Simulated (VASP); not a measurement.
# In in VASP: single point with PBE

Aim: the single point of In with PBE.

Program: VASP 6.6.1. These are calculated values, not measurements. Logs are shortened: lines on timing, memory, paths and dates and some standing lists are left out, and cuts for length are marked.

## Step 1: The cell of the first run

The typed cell holds 4 atoms: a = 5.326 Å, b = 5.326 Å, c = 5.326 Å, α = 116.99°, β = 116.99°, γ = 95.30°.

## Step 2: Single point, PBE

The input, INCAR:

```
SYSTEM = In
PREC     = Accurate       ! precision mode
ENCUT    = 500            ! plane-wave cutoff, eV
EDIFF    = 1E-6           ! SCF threshold, eV
ISMEAR   = -1             ! smearing method
SIGMA    = 0.15           ! smearing width, eV
LREAL    = .False.        ! projectors in reciprocal space
LASPH    = .True.         ! aspherical terms in the spheres
NELM     = 120            ! most SCF steps
ALGO     = Normal         ! electronic algorithm
ISIF     = 2              ! what is computed and relaxed
LWAVE    = .False.        ! write WAVECAR
LCHARG   = .True.         ! write CHGCAR
GGA      = PE             ! functional
LELF     = .True.         ! ELF
LVHAR    = .True.       
NBANDS   = 34             ! bands
GGA_COMPAT= .False.
```

The input, KPOINTS:

```
regular mesh
0
Gamma
  12 12 12
  0 0 0
```

The input, POSCAR:

```
In
1.0
   -2.7831617657      2.7831617657      3.5879856917
    2.7831617657     -2.7831617657      3.5879856917
    2.7831617657      2.7831617657     -3.5879856917
In
4
Direct
    0.8750000000      0.3750439655      1.0000439655
    0.3750000000      0.8749560345     -0.0000439655
    0.6249560345      0.6250000000      0.4999560345
    0.1250439655      0.1250000000      0.5000439655
```

Potentials or basis: VASP PAW PBE potentials, release 64 (In_d).

The run is started by

```bash
> cat potpaw_PBE.64/In_d/POTCAR > POTCAR
> mpirun -np 1 vasp_std > vasp.out
```

OUTCAR:

```text
SYSTEM = In
   PREC = Accurate
   ENCUT = 500
   EDIFF = 1E-6
   ISMEAR = -1
   LREAL = .False.
   LASPH = .True.
   NELM = 120
   ISIF = 2
   GGA = PE

 ion  position               nearest neighbor table
   1  0.875  0.375  0.000-   3 3.31   4 3.31   3 3.31   4 3.31   3 3.31   4 3.31   3 3.31   4 3.31
                             2 3.59   2 3.59   2 3.94   2 3.94   2 3.94   2 3.94
   2  0.375  0.875  1.000-   3 3.31   4 3.31   3 3.31   4 3.31   3 3.31   4 3.31   4 3.31   3 3.31
                             1 3.59   1 3.59   1 3.94   1 3.94   1 3.94   1 3.94
   3  0.625  0.625  0.500-   1 3.31   2 3.31   2 3.31   1 3.31   1 3.31   1 3.31   2 3.31   2 3.31
                             4 3.59   4 3.59   4 3.94   4 3.94   4 3.94   4 3.94
   4  0.125  0.125  0.500-   1 3.31   2 3.31   2 3.31   1 3.31   1 3.31   2 3.31   1 3.31   2 3.31
                             3 3.59   3 3.59   3 3.94   3 3.94   3 3.94   3 3.94

  LATTYP: Found a body centered tetragonal cell.
 ALAT       =     5.5663235314
 C/A-ratio  =     1.2891761219

  Lattice vectors:

 A1 = (  -2.7831617657,   2.7831617657,   3.5879856917)
 A2 = (   2.7831617657,  -2.7831617657,   3.5879856917)
 A3 = (   2.7831617657,   2.7831617657,  -3.5879856917)

Analysis of symmetry for initial positions (statically):
=====================================================================
 Subroutine PRICEL returns:
 Original cell was already a primitive cell.

 Routine SETGRP: Setting up the symmetry group for a
 body centered tetragonal supercell.

 Subroutine GETGRP returns: Found  8 space group operations
 (whereof  4 operations were pure point group operations)
 out of a pool of 16 trial point group operations.

The static configuration has the point symmetry S_4 .
 The point group associated with its full space group is D_2d.

Analysis of symmetry for dynamics (positions and initial velocities):
=====================================================================
 Subroutine PRICEL returns:
 Original cell was already a primitive cell.

 Routine SETGRP: Setting up the symmetry group for a
 body centered tetragonal supercell.

 Subroutine GETGRP returns: Found  8 space group operations
 (whereof  4 operations were pure point group operations)
 out of a pool of 16 trial point group operations.

The dynamic configuration has the point symmetry S_4 .
 The point group associated with its full space group is D_2d.

 Subroutine INISYM returns: Found  8 space group operations
 (whereof  4 operations are pure point group operations),
 and found     1 'primitive' translations

----------------------------------------------------------------------------------------

                                     Primitive cell

[... 92 lines left out ...]
   ENCUT  =  500.0 eV  36.75 Ry    6.06 a.u.   9.71  9.71  9.71*2*pi/ulx,y,z
   NELM   =    120;   NELMIN=  2; NELMDL= -5     # of ELM steps
   EDIFF  = 0.1E-05   stopping-criterion for ELM
   LREAL  =      F    real-space projection
   EDIFFG = 0.1E-04   stopping-criterion for IOM
   NSW    =      0    number of steps for IOM
   IBRION =     -1    ionic relax: 0-MD 1-quasi-New 2-CG
   NFREE  =      0    steps in history (QN), initial steepest desc. (CG)
   ISIF   =      2    stress and relaxation
   ISYM   =      2    0-nonsym 1-usesym 2-fastsym
   POTIM  = 0.5000    time-step for ionic-motion
   TEBEG  =    0.0;   TEEND  =   0.0 temperature during run
   PSTRESS=    0.0 pullay stress
   NELECT =      52.0000    total number of electrons
   NUPDOWN=      -1.0000    fix difference up-down
   EMIN   =  10.00;   EMAX   =-10.00  energy-range for DOS
   EFERMI =   0.00;   METHOD = LEGACY
   ISMEAR =    -1;   SIGMA  =   0.15  broadening in eV -4-tet -1-fermi 0-gaus
   EFERMI_NEDOS =   21; number of points for ismear=-14 and -15
   IALGO  =     38    algorithm
   IMIX   =      4    mixing-type and parameters
     AMIX     =   0.40;   BMIX     =  1.00
     AMIX_MAG =   1.60;   BMIX_MAG =  1.00
  volume/ion in A,a.u.               =      27.79       187.55
  Fermi-wavevector in a.u.,A,eV,Ry     =   1.270808  2.401480 21.972783  1.614954
  Thomas-Fermi vector in A             =   2.403776
   LORBIT       =      0    0 simple, 1 ext, 2 COOP (PROOUT), +10 PAW based schemes
   GGA     = PE    functional components
   LHFCALC =     F    Hartree Fock is set to
   AEXX    =    0.0000 exact exchange contribution
   IVDW    =     0    specifies the selected vdW correction
   LEPSILON=     F    determine dielectric tensor
   LRPA    =     F    only Hartree local field effects (RPA)
 non-spin polarized calculation
  energy-cutoff  :      500.00
  volume of cell :      111.17
 maximum number of plane-waves:      2869
   NGX = 19   NGY = 19   NGZ = 19

 number of electron      51.9999978 magnetization

 Free energy of the ion-electron system (eV)
  ---------------------------------------------------
  ext. energy  EPLUGINS =         0.00000000
  ---------------------------------------------------
  free energy    TOTEN  =       -10.26880728 eV

  energy without entropy =      -10.12054026  energy(sigma->0) =      -10.19467377

 E-fermi :   6.8645     XC(G=0):  -9.9701

 val. band max:        6.8568344189   @ k =   0.2500   0.0833   0.0000
 cond. band min:       6.8663306767   @ k =  -0.2500   0.3333   0.0833
 fundamental gap:      0.0094962578
 Fermi energy:         6.8645092333

 k-point     1 :       0.0000    0.0000    0.0000
  band No.  band energies     occupation
      1      -7.8641      2.00000
      2      -7.8416      2.00000
      3      -7.8048      2.00000
      4      -7.7350      2.00000
      5      -7.7350      2.00000
      6      -7.6851      2.00000
[... 877 lines left out ...]
     33      12.2452      0.00000
     34      12.9749      0.00000

 [... further k-points ...]
[... 5 lines left out ...]
  --------------------------------------------------------------------------------------
  -------------------------------------------------------------------------------------
  Total       -0.0161818     -0.0161818     -0.0129289      0.0000000      0.0000000      0.0000000
  in kB       -0.2332118     -0.2332118     -0.1863313      0.0000000      0.0000000      0.0000000
  external PRESSURE =      -0.2175849 kB  Pullay stress =       0.0000000 kB

 VOLUME and BASIS-vectors are now :
 -----------------------------------------------------------------------------
  energy-cutoff  :      500.00
  volume of cell :      111.17
      direct lattice vectors                 reciprocal lattice vectors
    -2.783161766  2.783161766  3.587985692     0.000000000  0.179651792  0.139353956
     2.783161766 -2.783161766  3.587985692     0.179651792  0.000000000  0.139353956
     2.783161766  2.783161766 -3.587985692     0.179651792  0.179651792  0.000000000

 POSITION                                       TOTAL-FORCE (eV/Angst)
 -----------------------------------------------------------------------------------
     -1.39134      1.39158      4.48498        -0.000407      0.000000     -0.000000
      4.17450      1.39158      0.89700         0.000407      0.000000      0.000000
      1.39158      1.39134      2.69099        -0.000000      0.000407      0.000000
      1.39158      1.39183     -0.89700        -0.000000     -0.000407     -0.000000
 -----------------------------------------------------------------------------------
    total drift:                               -0.000000     -0.000000     -0.000000

  FREE ENERGIE OF THE ION-ELECTRON SYSTEM (eV)
  ---------------------------------------------------
  free  energy   TOTEN  =       -10.2688072761 eV

  energy  without entropy=      -10.1205402611  energy(sigma->0) =      -10.19467377
```

OSZICAR:

```text
N       E                     dE             d eps       ncg     rms          rms(c)
DAV:   1     0.499674714925E+03    0.49967E+03   -0.24736E+04 11084   0.206E+03
DAV:   2     0.401996551119E+02   -0.45948E+03   -0.45167E+03 11084   0.474E+02
DAV:   3    -0.835268626934E+01   -0.48552E+02   -0.47982E+02 12664   0.179E+02
DAV:   4    -0.102749018438E+02   -0.19222E+01   -0.19162E+01 13088   0.404E+01
DAV:   5    -0.103623605014E+02   -0.87459E-01   -0.87449E-01 17000   0.676E+00    0.409E+00
DAV:   6    -0.102847045313E+02    0.77656E-01   -0.16166E-01 14730   0.494E+00    0.195E+00
DAV:   7    -0.102695813986E+02    0.15123E-01   -0.55111E-02 14724   0.269E+00    0.443E-01
DAV:   8    -0.102687990108E+02    0.78239E-03   -0.48787E-03 14122   0.748E-01    0.451E-02
DAV:   9    -0.102688000535E+02   -0.10427E-05   -0.20102E-04 18518   0.141E-01    0.138E-02
DAV:  10    -0.102688079896E+02   -0.79361E-05   -0.92573E-06 13818   0.228E-02    0.893E-03
DAV:  11    -0.102688072761E+02    0.71343E-06   -0.16335E-06  9284   0.918E-03
   1 F= -.10268807E+02 E0= -.10194674E+02  d E =-.148267E+00
```

stdout:

```text
POSCAR found type information on POSCAR In
 POSCAR found :  1 types and       4 ions
 scaLAPACK will be used
 LDA part: xc-table for (Slater+PW92), standard interpolation
 POSCAR, INCAR and KPOINTS ok, starting setup
 FFT: planning ... GRIDC
 FFT: planning ... GRID_SOFT
 FFT: planning ... GRID
 WAVECAR not read
 entering main loop
```

It took 9.8 min on 1 thread of Oxide Virtual Turin-like, shared host; peak memory 0.5 GiB.

What came out:

```yaml
Free_energy: -10.2688 eV
Pressure: 0.0 GPa
Band_gap_on_the_k_mesh: zero (bands 26 and 27 overlap by 1.92 eV)
```

Caveat: spin-orbit coupling is left out, which moves the levels of the heavy elements.
